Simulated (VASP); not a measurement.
# Si16F (a cell with a defect) in VASP: further runs, part 2 of 2

VASP 6.6.1.

## (3) Single point, LDA

INCAR reads:

```
PREC = Accurate
ENCUT = 520
EDIFF = 1E-6
ISMEAR = 0
SIGMA = 0.05
LREAL = False
LASPH = True
NELM = 120
ALGO = Normal
ISIF = 2
LWAVE = False
LCHARG = True
LELF = True
LVHAR = True
NELECT = 72.0
NBANDS = 50
GGA_COMPAT = False
```

KPOINTS reads:

```
regular mesh
0
Gamma
  2 2 2
```

POSCAR reads:

```
Si16F
1.0
    0.0000000000      5.4300000000      5.4300000000
    5.4300000000      0.0000000000      5.4300000000
    5.4300000000      5.4300000000      0.0000000000
Si F
16 1
Direct
   -0.0038105831      0.0108261735     -0.0041060123
    0.1200763478      0.1367950896      0.1217538495
   -0.0051806781      0.0143088217      0.4948386128
    0.1201690223      0.1367132812      0.6201874440
   -0.0051936181      0.5099128866     -0.0006436242
    0.1204122932      0.6351578175      0.1216661445
   -0.0051761782      0.5098581271      0.4948423029
    0.1209654291      0.6359375104      0.6209841549
    0.4957542792      0.0108340603     -0.0042271550
    0.6210870420      0.1352945281      0.1211040557
    0.4958757217      0.0108272193      0.4962063021
    0.6217343138      0.1367957469      0.6200949804
    0.4961828134      0.5103370892     -0.0037990400
    0.6216507529      0.6351808668      0.1216689466
    0.4993374778      0.5099138367      0.4948245867
    0.6216475538      0.6351587668      0.6204303152
    0.3708122805      0.8867301783      0.8708318760
```

Potentials or basis: VASP PAW LDA potentials, release 64 (Si, F).

Launch:

```console
cat potpaw_LDA.64/Si/POTCAR potpaw_LDA.64/F/POTCAR > POTCAR
mpirun -np 1 vasp_std > vasp.out
```

OUTCAR:

```text
PREC = Accurate
   ENCUT = 520
   EDIFF = 1E-6
   ISMEAR = 0
   LREAL = False
   LASPH = True
   NELM = 120
   ISIF = 2
   NELECT = 72.0

 ion  position               nearest neighbor table
   1  0.996  0.011  0.996-  17 2.35  10 2.35   6 2.36   4 2.36   2 2.36
   2  0.120  0.137  0.122-   3 2.34   5 2.34   9 2.36   1 2.36
   3  0.995  0.014  0.495-   2 2.34  12 2.34   4 2.34   8 2.37
   4  0.120  0.137  0.620-   3 2.34   7 2.34   1 2.36  11 2.36
   5  0.995  0.510  0.999-   2 2.34  14 2.34   6 2.34   8 2.37
   6  0.120  0.635  0.122-   5 2.34   7 2.34   1 2.36  13 2.36
   7  0.995  0.510  0.495-   4 2.34   6 2.34  16 2.34   8 2.37
   8  0.121  0.636  0.621-   7 2.37   3 2.37  15 2.37   5 2.37
   9  0.496  0.011  0.996-  17 2.34  10 2.35  14 2.36  12 2.36   2 2.36
  10  0.621  0.135  0.121-  13 2.35  11 2.35   1 2.35   9 2.35
  11  0.496  0.011  0.496-  17 2.35  10 2.35  16 2.36   4 2.36  12 2.36
  12  0.622  0.137  0.620-   3 2.34  15 2.34   9 2.36  11 2.36
  13  0.496  0.510  0.996-  10 2.35   6 2.36  16 2.36  14 2.36  17 2.36
  14  0.622  0.635  0.122-   5 2.34  15 2.34   9 2.36  13 2.36
  15  0.499  0.510  0.495-  12 2.34  14 2.34  16 2.34   8 2.37
  16  0.622  0.635  0.620-  15 2.34   7 2.34  11 2.36  13 2.36
  17  0.371  0.887  0.871-   9 2.34   1 2.35  11 2.35  13 2.36

  LATTYP: Found a face centered cubic cell.
 ALAT       =    10.8600000000

  Lattice vectors:

 A1 = (   0.0000000000,   5.4300000000,   5.4300000000)
 A2 = (   5.4300000000,   0.0000000000,   5.4300000000)
 A3 = (   5.4300000000,   5.4300000000,   0.0000000000)

Analysis of symmetry for initial positions (statically):
=====================================================================
 Subroutine PRICEL returns:
 Original cell was already a primitive cell.

 Routine SETGRP: Setting up the symmetry group for a
 face centered cubic supercell.

 Subroutine GETGRP returns: Found  2 space group operations
 (whereof  1 operations were pure point group operations)
[... 153 lines left out ...]
   LORBIT       =      0    0 simple, 1 ext, 2 COOP (PROOUT), +10 PAW based schemes
   GGA     = CA    functional components
   LHFCALC =     F    Hartree Fock is set to
   AEXX    =    0.0000 exact exchange contribution
   IVDW    =     0    specifies the selected vdW correction
   LEPSILON=     F    determine dielectric tensor
   LRPA    =     F    only Hartree local field effects (RPA)
 non-spin polarized calculation
 Gauss-broadening in eV      SIGMA  =   0.05
  energy-cutoff  :      520.00
  volume of cell :      320.21
 maximum number of plane-waves:      8646
 NGX is ok and might be reduce to    60

 number of electron      72.0000004 magnetization

 Free energy of the ion-electron system (eV)
  ---------------------------------------------------
  ext. energy  EPLUGINS =         0.00000000
  ---------------------------------------------------
  free energy    TOTEN  =       -91.87881903 eV

  energy without entropy =      -91.87881903  energy(sigma->0) =      -91.87881903

 E-fermi :   6.2540     XC(G=0):  -9.7967

 val. band max:        5.9640676189   @ k =   0.0000   0.0000   0.0000
 cond. band min:       6.4960686241   @ k =   0.0000   0.0000   0.0000
 fundamental gap:      0.5320010052
 Fermi energy:         6.2539731031

 k-point     1 :       0.0000    0.0000    0.0000
  band No.  band energies     occupation
      1     -17.1441      2.00000
      2      -5.9123      2.00000
      3      -3.8958      2.00000
      4      -3.8948      2.00000
      5      -3.8916      2.00000
      6      -3.5350      2.00000
[... 295 lines left out ...]
     47      10.0908      0.00000
     48      10.3707      0.00000
 [bands above 48 left out]

------------------------ aborting loop because EDIFF is reached ----------------------------------------

  FORCE on cell =-STRESS in cart. coord.  units (eV):
  Direction    XX          YY          ZZ          XY          YZ          ZX
  --------------------------------------------------------------------------------------
  -------------------------------------------------------------------------------------
  Total       11.5356965     11.5356625     11.5356965      0.0020309      0.0020309     -0.0003889
  in kB       57.7198135     57.7196433     57.7198135      0.0101618      0.0101618     -0.0019461
  external PRESSURE =      57.7197567 kB  Pullay stress =       0.0000000 kB

 VOLUME and BASIS-vectors are now :
 -----------------------------------------------------------------------------
  energy-cutoff  :      520.00
  volume of cell :      320.21
      direct lattice vectors                 reciprocal lattice vectors
     0.000000000  5.430000000  5.430000000    -0.092081031  0.092081031  0.092081031
     5.430000000  0.000000000  5.430000000     0.092081031 -0.092081031  0.092081031
     5.430000000  5.430000000  0.000000000     0.092081031  0.092081031 -0.092081031

 POSITION                                       TOTAL-FORCE (eV/Angst)
 -----------------------------------------------------------------------------------
      5.46649     10.81701      5.46809         0.005559     -0.005088     -0.003988
      1.40392      1.31314      1.39481        -0.000281     -0.000270      0.000298
      2.76467      8.08884      5.47957         0.000875     -0.000067      0.000875
      4.10997      4.02014      1.39487         0.000360      0.000258      0.000360
      8.19533     10.82830      8.17063        -0.000409     -0.000407     -0.000348
      4.10955      1.31449      4.10275         0.000028      0.000207     -0.001060
[... 9 lines left out ...]
      6.81785      6.74448      6.82446        -0.001060      0.000207      0.000028
      9.54356      6.74213      6.82846        -0.005023      0.001994     -0.005023
 -----------------------------------------------------------------------------------
    total drift:                                0.002719      0.000172     -0.002238

  FREE ENERGIE OF THE ION-ELECTRON SYSTEM (eV)
  ---------------------------------------------------
  free  energy   TOTEN  =       -91.8788190299 eV

  energy  without entropy=      -91.8788190299  energy(sigma->0) =      -91.87881903
```

OSZICAR:

```text
N       E                     dE             d eps       ncg     rms          rms(c)
DAV:   1     0.224851987391E+03    0.22485E+03   -0.28750E+04   600   0.120E+03
DAV:   2    -0.716740813745E+02   -0.29653E+03   -0.28104E+03   734   0.192E+02
DAV:   3    -0.946862218361E+02   -0.23012E+02   -0.22626E+02   750   0.500E+01
DAV:   4    -0.951348977110E+02   -0.44868E+00   -0.44757E+00   736   0.829E+00
DAV:   5    -0.951454665434E+02   -0.10569E-01   -0.10559E-01   764   0.120E+00    0.154E+01
DAV:   6    -0.925627081505E+02    0.25828E+01   -0.39949E+00   814   0.117E+01    0.947E+00
DAV:   7    -0.919535149112E+02    0.60919E+00   -0.21702E+00   652   0.497E+00    0.305E+00
DAV:   8    -0.919032228051E+02    0.50292E-01   -0.75318E-01   744   0.445E+00    0.122E+00
DAV:   9    -0.918740008888E+02    0.29222E-01   -0.19983E-01   846   0.268E+00    0.388E-01
DAV:  10    -0.918790444613E+02   -0.50436E-02   -0.58764E-02   656   0.836E-01    0.260E-01
DAV:  11    -0.918788458897E+02    0.19857E-03   -0.19515E-03   728   0.230E-01    0.114E-01
DAV:  12    -0.918788153682E+02    0.30522E-04   -0.13951E-03   680   0.155E-01    0.408E-02
DAV:  13    -0.918788178186E+02   -0.24505E-05   -0.82223E-05   720   0.424E-02    0.162E-02
DAV:  14    -0.918788198558E+02   -0.20371E-05   -0.64096E-06   728   0.135E-02    0.951E-03
DAV:  15    -0.918788190299E+02    0.82583E-06   -0.18753E-06   576   0.767E-03
   1 F= -.91878819E+02 E0= -.91878819E+02  d E =-.689220E-12
```

It took 2.1 min on 1 thread of Intel Xeon 8481C, shared host; peak memory 0.39 GiB.

Results:

- Free energy: -91.8788 eV
- Largest force: 0.010 eV/Å

Forces in eV/Å, atoms in the order of the input:
```
Si   0.006 -0.005 -0.004
Si   0.000  0.000  0.000
Si   0.001  0.000  0.001
Si   0.000  0.000  0.000
Si   0.000  0.000  0.000
Si   0.000  0.000 -0.001
Si   0.000  0.000  0.000
Si   0.000  0.000  0.000
Si   0.005  0.006  0.005
Si   0.002 -0.001  0.002
Si  -0.004 -0.005  0.006
Si   0.000  0.000  0.000
Si  -0.003  0.002 -0.003
Si   0.000  0.001  0.000
Si   0.000  0.000  0.000
Si  -0.001  0.000  0.000
F   -0.005  0.002 -0.005
```

Caveat: the k points lie up to 0.50 Å⁻¹ apart; the cell carries a net charge on a neutralising background, which shifts energy and pressure; the cell is charged against a uniform background, so pressure and absolute levels hang on convention.
